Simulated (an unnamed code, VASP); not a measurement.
## MgO: VASP beside the unnamed code

```
Mg O
1.0
     0.00000    2.10500    2.10500
     2.10500    0.00000    2.10500
     2.10500    2.10500    0.00000
Mg O
1 1
Direct
  0.00000 0.00000 0.00000
  0.50000 0.50000 0.50000
```

Alike in both runs: task single point; functional PBE; k mesh 8 × 8 × 8; occupations gaussian, width 0.1 eV; no spin polarisation.

|  | VASP | unnamed code |
| --- | --- | --- |
| version | VASP 6.6.1 | unnamed code |
| potentials or method | VASP PAW PBE potentials, release 64 (Mg_sv, O) | scalar-relativistic, plane waves, PAW |
| plane-wave cutoff (eV) | 840 | 420 |
| valence electrons in the cell | 16 | 16 |

|  | VASP | unnamed code | unnamed code less VASP |
| --- | --- | --- | --- |
| gap on the k mesh at the Fermi level (eV) | 4.75 | 4.76 | +0.003 |
| least direct gap on the mesh (eV) | 4.75 | 4.76 | +0.003 |
| pressure (GPa) | 5.0 | 4.9 | -0.11 |

The functional is the same, so the differences come from potentials, cutoffs and numerics.

Run times:

- unnamed code: 0.61 s of wall time on 1 thread of an Arm Neoverse V2, started by `dft run input.yaml --threads 1 --pin off --max-ram 3072MiB --backend cpu --events-out ev --progress --plain --runs-dir out`.

Each time is that of a single run on a host shared with other jobs, which can slow it. A run may also have computed things that aren't shown. The unnamed code was a development build.
